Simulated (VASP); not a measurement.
# Ir (Fm-3m) in VASP: relaxation of cell and atoms with LDA

Aim: the relaxation of cell and atoms of Ir with LDA.

Everything below comes from runs of VASP 6.6.1. Logs are shortened: lines on timing, memory, paths and dates and some standing lists are left out, and cuts for length are marked.

## Step 1: The cell of the first run

Symmetry: Fm-3m, No. 225, cubic system. Conventional cell: a = 3.811 Å, b = 3.811 Å, c = 3.811 Å, α = 90.00°, β = 90.00°, γ = 90.00°. Ir (site symmetry m-3m) has 12 Ir at 2.69 Å within 3.6 Å.

## Step 2: Relaxation of cell and atoms, LDA

The input, INCAR:

```
SYSTEM = Ir
PREC = Accurate
ENCUT = 500
EDIFF = 1E-7
ISMEAR = -1
SIGMA = 0.15
LREAL = .FALSE.
LASPH = .TRUE.
NELM = 120
ALGO = Normal
ISIF = 3
LWAVE = .FALSE.
LCHARG = .FALSE.
GGA = CA
IBRION = 2
NSW = 80
EDIFFG = -0.001
GGA_COMPAT = .FALSE.
NELMIN = 4
```

The input, KPOINTS:

```
Automatic mesh
0
G
  20 20 20
  0 0 0
```

The input, POSCAR:

```
Ir
1.0
    0.0000000000      1.9054792272      1.9054792272
    1.9054792272      0.0000000000      1.9054792272
    1.9054792272      1.9054792272      0.0000000000
Ir
1
Direct
    0.0000000000      0.0000000000      0.0000000000
```

Potentials or basis: VASP PAW LDA potentials, release 64 (Ir).

The run is started by

```bash
cat potpaw_LDA.64/Ir/POTCAR > POTCAR
mpirun -np 1 vasp_std > vasp.out
```

OUTCAR:

```text
SYSTEM = Ir
   PREC = Accurate
   ENCUT = 500
   EDIFF = 1E-7
   ISMEAR = -1
   LREAL = .FALSE.
   LASPH = .TRUE.
   NELM = 120
   ISIF = 3
   GGA = CA
   IBRION = 2
   NSW = 80
   EDIFFG = -0.001
   NELMIN = 4

 ion  position               nearest neighbor table
   1  0.000  0.000  0.000-

  LATTYP: Found a face centered cubic cell.
 ALAT       =     3.8109584544

  Lattice vectors:

 A1 = (   0.0000000000,   1.9054792272,   1.9054792272)
 A2 = (   1.9054792272,   0.0000000000,   1.9054792272)
 A3 = (   1.9054792272,   1.9054792272,   0.0000000000)

Analysis of symmetry for initial positions (statically):
=====================================================================
 Subroutine PRICEL returns:
 Original cell was already a primitive cell.

 Routine SETGRP: Setting up the symmetry group for a
 face centered cubic supercell.

 Subroutine GETGRP returns: Found 48 space group operations
 (whereof 48 operations were pure point group operations)
 out of a pool of 48 trial point group operations.

The static configuration has the point symmetry O_h .

Analysis of symmetry for dynamics (positions and initial velocities):
=====================================================================
 Subroutine PRICEL returns:
 Original cell was already a primitive cell.

 Routine SETGRP: Setting up the symmetry group for a
 face centered cubic supercell.

 Subroutine GETGRP returns: Found 48 space group operations
 (whereof 48 operations were pure point group operations)
 out of a pool of 48 trial point group operations.

The dynamic configuration has the point symmetry O_h .

 Subroutine INISYM returns: Found 48 space group operations
 (whereof 48 operations are pure point group operations),
 and found     1 'primitive' translations

----------------------------------------------------------------------------------------

                                     Primitive cell

  volume of cell :      13.8370

  direct lattice vectors                    reciprocal lattice vectors
     0.000000000  1.905479227  1.905479227    -0.262401181  0.262401181  0.262401181
     1.905479227  0.000000000  1.905479227     0.262401181 -0.262401181  0.262401181
     1.905479227  1.905479227  0.000000000     0.262401181  0.262401181 -0.262401181

  length of vectors
     2.694754566  2.694754566  2.694754566     0.454492178  0.454492178  0.454492178

  position of ions in fractional coordinates (direct lattice)
     0.000000000  0.000000000  0.000000000

  ion indices of the primitive-cell ions
   primitive index   ion index
                 1           1

----------------------------------------------------------------------------------------

 KPOINTS: Automatic mesh

Automatic generation of k-mesh.
 Grid dimensions read from file:
 generate k-points for:   20   20   20

 Generating k-lattice:

  Cartesian coordinates                     Fractional coordinates (reciprocal lattice)
    -0.013120059  0.013120059  0.013120059     0.050000000  0.000000000  0.000000000
     0.013120059 -0.013120059  0.013120059     0.000000000  0.050000000  0.000000000
     0.013120059  0.013120059 -0.013120059     0.000000000  0.000000000  0.050000000

  Length of vectors
     0.022724609  0.022724609  0.022724609

  Shift w.r.t. Gamma in fractional coordinates (k-lattice)
     0.000000000  0.000000000  0.000000000

 Subroutine IBZKPT returns following result:
 ===========================================

 Found    256 irreducible k-points:

 Following reciprocal coordinates:
            Coordinates               Weight
  0.000000  0.000000  0.000000      1.000000
  0.050000  0.000000  0.000000      8.000000
  0.100000  0.000000  0.000000      8.000000
  0.150000  0.000000  0.000000      8.000000
  0.200000  0.000000  0.000000      8.000000
  0.250000  0.000000  0.000000      8.000000
[... 16 lines left out ...]
 -0.400000  0.050000  0.000000     24.000000
 -0.350000  0.050000  0.000000     24.000000
 [... further k-points ...]
   k-points           NKPTS =    256   k-points in BZ     NKDIM =    256   number of bands    NBANDS=      8
   number of dos      NEDOS =    301   number of ions     NIONS =      1
   total plane-waves  NPLWV =   8000
   dimension x,y,z NGX =    20 NGY =   20 NGZ =   20
   dimension x,y,z NGXF=    40 NGYF=   40 NGZF=   40
   ions per type =               1
   NGX,Y,Z   is equivalent  to a cutoff of  12.34, 12.34, 12.34 a.u.
   NGXF,Y,Z  is equivalent  to a cutoff of  24.68, 24.68, 24.68 a.u.
 SYSTEM =  Ir
   PREC   = accura    normal or accurate (medium, high low for compatibility)
   ISTART =      0    job   : 0-new  1-cont  2-samecut
   ICHARG =      2    charge: 1-file 2-atom 10-const
   ISPIN  =      1    spin polarized calculation?
   LNONCOLLINEAR =      F non collinear calculations
   LSORBIT =      F    spin-orbit coupling
   LASPH  =      T    aspherical Exc in radial PAW
   ENCUT  =  500.0 eV  36.75 Ry    6.06 a.u.   4.91  4.91  4.91*2*pi/ulx,y,z
   NELM   =    120;   NELMIN=  4; NELMDL= -5     # of ELM steps
   EDIFF  = 0.1E-06   stopping-criterion for ELM
   LREAL  =      F    real-space projection
   EDIFFG = -.1E-02   stopping-criterion for IOM
   NSW    =     80    number of steps for IOM
   IBRION =      2    ionic relax: 0-MD 1-quasi-New 2-CG
   NFREE  =      1    steps in history (QN), initial steepest desc. (CG)
   ISIF   =      3    stress and relaxation
   ISYM   =      2    0-nonsym 1-usesym 2-fastsym
   POTIM  = 0.5000    time-step for ionic-motion
   TEBEG  =    0.0;   TEEND  =   0.0 temperature during run
   PSTRESS=    0.0 pullay stress
   NELECT =       9.0000    total number of electrons
   NUPDOWN=      -1.0000    fix difference up-down
   EMIN   =  10.00;   EMAX   =-10.00  energy-range for DOS
   EFERMI =   0.00;   METHOD = LEGACY
   ISMEAR =    -1;   SIGMA  =   0.15  broadening in eV -4-tet -1-fermi 0-gaus
   EFERMI_NEDOS =   21; number of points for ismear=-14 and -15
   IALGO  =     38    algorithm
   IMIX   =      4    mixing-type and parameters
     AMIX     =   0.40;   BMIX     =  1.00
     AMIX_MAG =   1.60;   BMIX_MAG =  1.00
  volume/ion in A,a.u.               =      13.84        93.38
  Fermi-wavevector in a.u.,A,eV,Ry     =   1.418431  2.680445 27.374182  2.011946
  Thomas-Fermi vector in A             =   2.539557
   LORBIT       =      0    0 simple, 1 ext, 2 COOP (PROOUT), +10 PAW based schemes
   GGA     = CA    functional components
   LHFCALC =     F    Hartree Fock is set to
   AEXX    =    0.0000 exact exchange contribution
   IVDW    =     0    specifies the selected vdW correction
   LEPSILON=     F    determine dielectric tensor
   LRPA    =     F    only Hartree local field effects (RPA)
 conjugate gradient relaxation of ions
 non-spin polarized calculation
  energy-cutoff  :      500.00
  volume of cell :       13.84
 maximum number of plane-waves:       364
   NGX =  9   NGY =  9   NGZ =  9

--------------------------------------- Ionic step        1  -------------------------------------------

 number of electron       9.0000001 magnetization

 Free energy of the ion-electron system (eV)
  ---------------------------------------------------
  ext. energy  EPLUGINS =         0.00000000
  ---------------------------------------------------
  free energy    TOTEN  =       -10.35826697 eV

  energy without entropy =      -10.29289109  energy(sigma->0) =      -10.32557903

------------------------ aborting loop because EDIFF is reached ----------------------------------------

  FORCE on cell =-STRESS in cart. coord.  units (eV):
  Direction    XX          YY          ZZ          XY          YZ          ZX
  --------------------------------------------------------------------------------------
  -------------------------------------------------------------------------------------
  Total        0.2749683      0.2749683      0.2749683      0.0000000      0.0000000      0.0000000
  in kB       31.8383560     31.8383560     31.8383560      0.0000000      0.0000000      0.0000000
  external PRESSURE =      31.8383560 kB  Pullay stress =       0.0000000 kB
[... 20 lines left out ...]
  energy  without entropy=      -10.2928910854  energy(sigma->0) =      -10.32557903

--------------------------------------- Ionic step        2  -------------------------------------------

 number of electron       9.0000000 magnetization

 E-fermi :   9.9688     XC(G=0): -14.0395

 val. band max:        9.9623145098   @ k =   0.3000   0.2000   0.0000
 cond. band min:       9.9765477649   @ k =  -0.3000   0.3500   0.0500
 fundamental gap:      0.0142332551
 Fermi energy:         9.9688167539

 k-point     1 :       0.0000    0.0000    0.0000
  band No.  band energies     occupation
      1      -0.9143      2.00000
      2       6.1935      2.00000
      3       6.1935      2.00000
      4       6.1935      2.00000
      5       8.8450      1.99889
      6       8.8450      1.99889
      7      24.3873      0.00000
      8      29.8189      0.00000
[... 316 lines left out ...]
  FREE ENERGIE OF THE ION-ELECTRON SYSTEM (eV)
  ---------------------------------------------------
  free  energy   TOTEN  =       -10.3593340143 eV

  energy  without entropy=      -10.2928672160  energy(sigma->0) =      -10.32610062

[... ionic steps 4 to 9 ...]

--------------------------------------- Ionic step       10  -------------------------------------------

 number of electron       9.0000001 magnetization

------------------------ aborting loop because EDIFF is reached ----------------------------------------

  FORCE on cell =-STRESS in cart. coord.  units (eV):
  Direction    XX          YY          ZZ          XY          YZ          ZX
  --------------------------------------------------------------------------------------
  -------------------------------------------------------------------------------------
  Total        0.0012213      0.0012213      0.0012213      0.0000000      0.0000000     -0.0000000
  in kB        0.1403185      0.1403185      0.1403185      0.0000000      0.0000000     -0.0000000
  external PRESSURE =       0.1403185 kB  Pullay stress =       0.0000000 kB
[... 55 lines left out ...]
  energy  without entropy=      -10.2928883928  energy(sigma->0) =      -10.32611132

--------------------------------------- Ionic step       12  -------------------------------------------

 number of electron       9.0000001 magnetization

 Free energy of the ion-electron system (eV)
  ---------------------------------------------------
  ext. energy  EPLUGINS =         0.00000000
  ---------------------------------------------------
  free energy    TOTEN  =       -10.35933425 eV

  energy without entropy =      -10.29288768  energy(sigma->0) =      -10.32611096

 E-fermi :  10.5297     XC(G=0): -14.2228

 val. band max:       10.5269370151   @ k =   0.3000   0.2000   0.0000
 cond. band min:      10.5376418874   @ k =  -0.3000   0.3500   0.0500
 fundamental gap:      0.0107048723
 Fermi energy:        10.5296883730

 k-point     1 :       0.0000    0.0000    0.0000
  band No.  band energies     occupation
      1      -0.6952      2.00000
      2       6.5637      2.00000
      3       6.5637      2.00000
      4       6.5637      2.00000
      5       9.3517      1.99922
      6       9.3517      1.99922
      7      24.8812      0.00000
      8      30.5043      0.00000
[... 281 lines left out ...]
  FREE ENERGIE OF THE ION-ELECTRON SYSTEM (eV)
  ---------------------------------------------------
  free  energy   TOTEN  =       -10.3593342460 eV

  energy  without entropy=      -10.2928876835  energy(sigma->0) =      -10.32611096

 reached required accuracy - stopping structural energy minimisation
```

Wall time 3.1 min (1 thread of Intel Xeon (Emerald Rapids), shared host); peak memory 0.15 GiB.

Results:

```yaml
Free_energy: -10.3593 eV
Relaxed_volume: 13.94 Å³/atom
Relaxed_cell: a = 2.702 Å, b = 2.702 Å, c = 2.702 Å, α = 60.00°, β = 60.00°, γ = 60.00°
Space_group_after_relaxing_to_0.1_Å: Fm-3m (No. 225)
Energy_gained_by_relaxing: 1.1 meV/atom
Ionic_steps: 12
Pressure_after_relaxing: 0.0 GPa
Band_gap_on_the_k_mesh: zero (an odd number of electrons rules out a gap without spin polarisation)
```

Step by step:
```tsv
step	energy change (eV)	largest force (eV/Å)	pressure (GPa)	volume (Å³)
1	0.0000	0.0000	3.18	13.84
2	0.0159	0.0000	-11.73	14.40
3	-0.0011	0.0000	-0.05	13.95
4	-0.0011	0.0000	0.01	13.94
5	-0.0011	0.0000	0.02	13.94
6	-0.0011	0.0000	0.01	13.94
7	-0.0011	0.0000	0.01	13.94
8	-0.0011	0.0000	0.01	13.94
9	-0.0011	0.0000	0.01	13.94
10	-0.0011	0.0000	0.01	13.94
11	-0.0011	0.0000	0.01	13.94
12	-0.0011	0.0000	0.01	13.94
```

Final structure:
```xyz
1
Lattice="0.0000 1.9104 1.9104 1.9104 0.0000 1.9104 1.9104 1.9104 0.0000" Properties=species:S:1:pos:R:3 pbc="T T T"
Ir    0.0000    0.0000    0.0000
```

Levels at points of the mesh, in eV from the Fermi level:
| k point | band 1 | band 2 | band 3 | band 4 | band 5 | band 6 | band 7 | band 8 |
| --- | --- | --- | --- | --- | --- | --- | --- | --- |
| (0.00, 0.00, 0.00) | -11.22 | -3.97 | -3.97 | -3.97 | -1.18 | -1.18 | 14.35 | 19.97 |
| (0.50, 0.00, 0.00) | -8.23 | -4.06 | -4.06 | -0.72 | 0.96 | 0.96 | 7.45 | 13.89 |
| (0.50, 0.50, 0.00) | -8.05 | -7.49 | 0.95 | 1.55 | 1.55 | 1.78 | 10.75 | 11.80 |

Caveat: spin-orbit coupling is left out, which moves the levels of the heavy elements.
